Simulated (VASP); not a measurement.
# Al (P6_3/mmc) in VASP: single point with PBE+D3(BJ)

Aim: the single point of Al with PBE+D3(BJ).

All numbers are computed with VASP 6.6.1; they aren't measurements. Logs are shortened: lines on timing, memory, paths and dates and some standing lists are left out, and cuts for length are marked.

### 1 The cell of the first run

The structure is hexagonal, space group P6_3/mmc (No. 194). The conventional cell has a = 2.739 Å, b = 2.739 Å, c = 9.241 Å, α = 90.00°, β = 90.00°, γ = 120.00°. Al (site symmetry -3m) has 12 Al at 2.74 to 2.80 Å within 3.6 Å. Al (site symmetry -6m2) has 12 Al at 2.74 to 2.80 Å within 3.6 Å.

This isn't the form of Al at room conditions, which is fcc.

### 2 Single point, PBE+D3(BJ)

INCAR

```
SYSTEM = Al
ALGO = Normal
EDIFF = 1E-6
ENCUT = 500
GGA = PE
GGA_COMPAT = .FALSE.
ISIF = 2
ISMEAR = 0
ISYM = 0
IVDW = 12
LASPH = .TRUE.
LCHARG = .FALSE.
LREAL = .FALSE.
LWAVE = .FALSE.
NBANDS = 14
NELM = 120
PREC = Accurate
SIGMA = 0.15
```

KPOINTS

```
k-points
0
G
  18 18 4
  0 0 0
```

POSCAR

```
Al
1.0
    2.7392771904      0.0000000000      0.0000000000
   -1.3696385952      2.3722836349      0.0000000000
    0.0000000000      0.0000000000      9.2410470711
Al
4
Direct
    0.0000000000      0.0000000000      0.0000000000
    0.3333333333      0.6666666667      0.2500000000
    0.0000000000      0.0000000000      0.5000000000
    0.6666666667      0.3333333333      0.7500000000
```

Potentials or basis: VASP PAW PBE potentials, release 64 (Al).

Command:

```console
> cat potpaw_PBE.64/Al/POTCAR > POTCAR
> mpirun -np 1 vasp_std > vasp.out
```

OUTCAR:

```text
SYSTEM = Al
   EDIFF = 1E-6
   ENCUT = 500
   GGA = PE
   ISIF = 2
   ISMEAR = 0
   ISYM = 0
   IVDW = 12
   LASPH = .TRUE.
   LREAL = .FALSE.
   NELM = 120
   PREC = Accurate
 IVDW          = 12

 ion  position               nearest neighbor table
   1  0.000  0.000  0.000-   2 2.80   4 2.80   4 2.80   2 2.80   4 2.80   2 2.80
   2  0.333  0.667  0.250-   1 2.80   3 2.80   1 2.80   3 2.80   1 2.80   3 2.80
   3  0.000  0.000  0.500-   2 2.80   4 2.80   4 2.80   2 2.80   4 2.80   2 2.80
   4  0.667  0.333  0.750-   1 2.80   3 2.80   1 2.80   3 2.80   1 2.80   3 2.80

IMPORTANT INFORMATION: All symmetrisations will be switched off!
NOSYMM: (Re-)initialisation of all symmetry stuff for point group C_1.

----------------------------------------------------------------------------------------

                                     Primitive cell

  volume of cell :      60.0515

  direct lattice vectors                    reciprocal lattice vectors
     2.739277190  0.000000000  0.000000000     0.365059806  0.210767377  0.000000000
    -1.369638595  2.372283635  0.000000000     0.000000000  0.421534755  0.000000000
     0.000000000  0.000000000  9.241047071     0.000000000  0.000000000  0.108212846

  length of vectors
     2.739277190  2.739277190  9.241047071     0.421534755  0.421534755  0.108212846

  position of ions in fractional coordinates (direct lattice)
     0.000000000  0.000000000  0.000000000
     0.333333333  0.666666667  0.250000000
     0.000000000  0.000000000  0.500000000
     0.666666667  0.333333333  0.750000000

  ion indices of the primitive-cell ions
   primitive index   ion index
                 1           1
                 2           2
                 3           3
                 4           4

----------------------------------------------------------------------------------------

 KPOINTS: k-points

Automatic generation of k-mesh.
 Grid dimensions read from file:
 generate k-points for:   18   18    4

 Generating k-lattice:

  Cartesian coordinates                     Fractional coordinates (reciprocal lattice)
     0.020281100  0.011709299  0.000000000     0.055555556 -0.000000000  0.000000000
     0.000000000  0.023418597  0.000000000     0.000000000  0.055555556  0.000000000
     0.000000000  0.000000000  0.027053211     0.000000000  0.000000000  0.250000000

  Length of vectors
     0.023418597  0.023418597  0.027053211

  Shift w.r.t. Gamma in fractional coordinates (k-lattice)
     0.000000000  0.000000000  0.000000000

 Subroutine IBZKPT returns following result:
 ===========================================

 Found    652 irreducible k-points:

 Following reciprocal coordinates:
            Coordinates               Weight
  0.000000  0.000000  0.000000      1.000000
  0.055556  0.000000  0.000000      2.000000
  0.000000  0.055556  0.000000      2.000000
 -0.055556  0.055556  0.000000      2.000000
  0.111111  0.000000  0.000000      2.000000
  0.000000  0.111111  0.000000      2.000000
[... 16 lines left out ...]
  0.444444  0.000000  0.000000      2.000000
  0.000000  0.444444  0.000000      2.000000
 [... further k-points ...]
   k-points           NKPTS =    652   k-points in BZ     NKDIM =    652   number of bands    NBANDS=     14
   number of dos      NEDOS =    301   number of ions     NIONS =      4
   total plane-waves  NPLWV =  28000
   dimension x,y,z NGX =    20 NGY =   20 NGZ =   70
   dimension x,y,z NGXF=    40 NGYF=   40 NGZF=  140
   ions per type =               4
   NGX,Y,Z   is equivalent  to a cutoff of  12.14, 12.14, 12.59 a.u.
   NGXF,Y,Z  is equivalent  to a cutoff of  24.28, 24.28, 25.19 a.u.
 SYSTEM =  Al
   PREC   = accura    normal or accurate (medium, high low for compatibility)
   ISTART =      0    job   : 0-new  1-cont  2-samecut
   ICHARG =      2    charge: 1-file 2-atom 10-const
   ISPIN  =      1    spin polarized calculation?
   LNONCOLLINEAR =      F non collinear calculations
   LSORBIT =      F    spin-orbit coupling
   LASPH  =      T    aspherical Exc in radial PAW
   ENCUT  =  500.0 eV  36.75 Ry    6.06 a.u.   4.99  4.99 16.85*2*pi/ulx,y,z
   NELM   =    120;   NELMIN=  2; NELMDL= -5     # of ELM steps
   EDIFF  = 0.1E-05   stopping-criterion for ELM
   LREAL  =      F    real-space projection
   EDIFFG = 0.1E-04   stopping-criterion for IOM
   NSW    =      0    number of steps for IOM
   IBRION =     -1    ionic relax: 0-MD 1-quasi-New 2-CG
   NFREE  =      0    steps in history (QN), initial steepest desc. (CG)
   ISIF   =      2    stress and relaxation
   ISYM   =      0    0-nonsym 1-usesym 2-fastsym
   POTIM  = 0.5000    time-step for ionic-motion
   TEBEG  =    0.0;   TEEND  =   0.0 temperature during run
   PSTRESS=    0.0 pullay stress
   NELECT =      12.0000    total number of electrons
   NUPDOWN=      -1.0000    fix difference up-down
   EMIN   =  10.00;   EMAX   =-10.00  energy-range for DOS
   EFERMI =   0.00;   METHOD = LEGACY
   ISMEAR =     0;   SIGMA  =   0.15  broadening in eV -4-tet -1-fermi 0-gaus
   EFERMI_NEDOS =   21; number of points for ismear=-14 and -15
   IALGO  =     38    algorithm
   IMIX   =      4    mixing-type and parameters
     AMIX     =   0.40;   BMIX     =  1.00
     AMIX_MAG =   1.60;   BMIX_MAG =  1.00
  volume/ion in A,a.u.               =      15.01       101.31
  Fermi-wavevector in a.u.,A,eV,Ry     =   0.957107  1.808671 12.463678  0.916054
  Thomas-Fermi vector in A             =   2.086096
   LORBIT       =      0    0 simple, 1 ext, 2 COOP (PROOUT), +10 PAW based schemes
   GGA     = PE    functional components
   LHFCALC =     F    Hartree Fock is set to
   AEXX    =    0.0000 exact exchange contribution
   IVDW    =    12    specifies the selected vdW correction
   LEPSILON=     F    determine dielectric tensor
   LRPA    =     F    only Hartree local field effects (RPA)
 non-spin polarized calculation
 Gauss-broadening in eV      SIGMA  =   0.15
  energy-cutoff  :      500.00
  volume of cell :       60.05
 maximum number of plane-waves:      1560
   NGX =  9   NGY =  9   NGZ = 33

 number of electron      12.0000000 magnetization

 Free energy of the ion-electron system (eV)
  ---------------------------------------------------
  ext. energy  EPLUGINS =         0.00000000
  ---------------------------------------------------
  free energy    TOTEN  =       -14.76855602 eV

  energy without entropy =      -14.74876667  energy(sigma->0) =      -14.75866134

 E-fermi :   8.9948     XC(G=0): -10.5434

 val. band max:        8.9863969436   @ k =   0.5000  -0.1667  -0.2500
 cond. band min:       9.0031765084   @ k =  -0.2778   0.5000   0.0000
 fundamental gap:      0.0167795649
 Fermi energy:         8.9948265802

 k-point     1 :       0.0000    0.0000    0.0000
  band No.  band energies     occupation
      1      -2.7836      2.00000
      2      -1.0655      2.00000
      3      -1.0590      2.00000
      4       3.8644      2.00000
      5       4.0972      2.00000
      6      12.0279      0.00000
      7      12.0377      0.00000
      8      20.9619      0.00000
      9      20.9619      0.00000
     10      20.9721      0.00000
     11      20.9721      0.00000
     12      21.2865      0.00000
     13      21.8795      0.00000
     14      21.9106      0.00000

 k-point     2 :       0.0556    0.0000    0.0000
  band No.  band energies     occupation
      1      -2.7025      2.00000
      2      -0.9854      2.00000
      3      -0.9790      2.00000
      4       3.9393      2.00000
      5       4.1760      2.00000
      6      12.0937      0.00000
      7      12.1053      0.00000
      8      19.1220      0.00000
      9      19.8221      0.00000
     10      20.3495      0.00000
     11      20.4926      0.00000
     12      21.0212      0.00000
     13      21.1749      0.00000
     14      21.1887      0.00000

 k-point     3 :       0.0000    0.0556    0.0000
  band No.  band energies     occupation
      1      -2.7025      2.00000
      2      -0.9854      2.00000
      3      -0.9790      2.00000
      4       3.9393      2.00000
      5       4.1760      2.00000
      6      12.0937      0.00000
      7      12.1053      0.00000
      8      19.1220      0.00000
      9      19.8221      0.00000
     10      20.3495      0.00000
     11      20.4926      0.00000
     12      21.0212      0.00000
     13      21.1750      0.00000
     14      21.1887      0.00000
[... 324 lines left out ...]
 k-point    23 :       0.4444    0.0000    0.0000
  band No.  band energies     occupation
      1       2.3014      2.00000
      2       3.9227      2.00000
      3       3.9275      2.00000
      4       5.0509      2.00000
      5       6.7585      2.00000
      6       6.7755      2.00000
      7       8.7153      1.99160
      8       9.2718      0.00902
      9      11.4289      0.00000
     10      11.7759      0.00000
     11      15.5671      0.00000
     12      15.9605      0.00000
     13      16.3132      0.00000
     14      17.0190      0.00000

 k-point    24 :       0.0000    0.4444    0.0000
  band No.  band energies     occupation
      1       2.3014      2.00000
      2       3.9227      2.00000
      3       3.9275      2.00000
      4       5.0509      2.00000
      5       6.7585      2.00000
      6       6.7755      2.00000
      7       8.7153      1.99160
      8       9.2718      0.00902
      9      11.4289      0.00000
     10      11.7759      0.00000
     11      15.5671      0.00000
     12      15.9605      0.00000
     13      16.3132      0.00000
     14      17.0139      0.00000

 [... further k-points ...]

------------------------ aborting loop because EDIFF is reached ----------------------------------------

 Edisp (eV)   -1.48432

 E8    (eV) :    -0.6648

  FORCE on cell =-STRESS in cart. coord.  units (eV):
  Direction    XX          YY          ZZ          XY          YZ          ZX
  --------------------------------------------------------------------------------------
  -------------------------------------------------------------------------------------
  Total       2.43129     2.43129     1.21385    -0.00000     0.00000     0.00000
  in kB      64.86686    64.86684    32.38569    -0.00002     0.00000     0.00000
  external pressure =       54.04 kB  Pullay stress =        0.00 kB

 VOLUME and BASIS-vectors are now :
 -----------------------------------------------------------------------------
  energy-cutoff  :      500.00
  volume of cell :       60.05
      direct lattice vectors                 reciprocal lattice vectors
     2.739277190  0.000000000  0.000000000     0.365059806  0.210767377  0.000000000
    -1.369638595  2.372283635  0.000000000     0.000000000  0.421534755  0.000000000
     0.000000000  0.000000000  9.241047071     0.000000000  0.000000000  0.108212846

 POSITION                                       TOTAL-FORCE (eV/Angst)
 -----------------------------------------------------------------------------------
      0.00000      0.00000      0.00000         0.000000     -0.000000     -0.000001
     -0.00000      1.58152      2.31026         0.000000     -0.000000      0.000003
      0.00000      0.00000      4.62052         0.000000      0.000000      0.000001
      1.36964      0.79076      6.93079        -0.000000      0.000000     -0.000003
 -----------------------------------------------------------------------------------
    total drift:                                0.000000      0.000000      0.000000

  FREE ENERGIE OF THE ION-ELECTRON SYSTEM (eV)
  ---------------------------------------------------
  free  energy   TOTEN  =       -16.2528767477 eV

  energy  without entropy=      -16.2330874029  energy(sigma->0) =      -16.24298208
```

Wall time 5.8 min (1 thread of Oxide Virtual Turin-like, shared host); peak memory 0.44 GiB.

Results:

- Free energy: -16.2529 eV
- Pressure: 5.4 GPa
- Band gap on the k mesh: zero (bands 6 and 7 overlap by 5.18 eV)
- Dispersion energy per atom: -0.371 eV

Levels at points of the mesh, in eV from the Fermi level:
```tsv
k point	band 3	band 4	band 5	band 6	band 7	band 8	band 9	band 10
(0.00, 0.00, 0.00)	-10.05	-5.13	-4.90	3.03	3.04	11.97	11.97	11.98
(0.50, 0.00, 0.00)	-4.10	-4.10	-3.31	-3.30	0.80	1.19	1.25	1.64
(0.00, 0.50, 0.00)	-4.10	-4.10	-3.31	-3.30	0.80	1.19	1.25	1.64
(0.50, 0.50, 0.00)	-4.10	-4.10	-3.31	-3.30	0.80	1.19	1.25	1.64
(0.00, 0.00, 0.50)	-7.94	-7.94	-1.34	-1.34	8.00	8.00	12.22	12.22
(0.50, 0.00, 0.50)	-4.92	-4.92	-1.94	-1.94	-1.24	-1.24	4.59	4.59
(0.00, 0.50, 0.50)	-4.92	-4.92	-1.94	-1.94	-1.24	-1.24	4.59	4.59
(0.50, 0.50, 0.50)	-4.92	-4.92	-1.94	-1.94	-1.24	-1.24	4.59	4.59
```

Caveat: the cell stands under pressure.
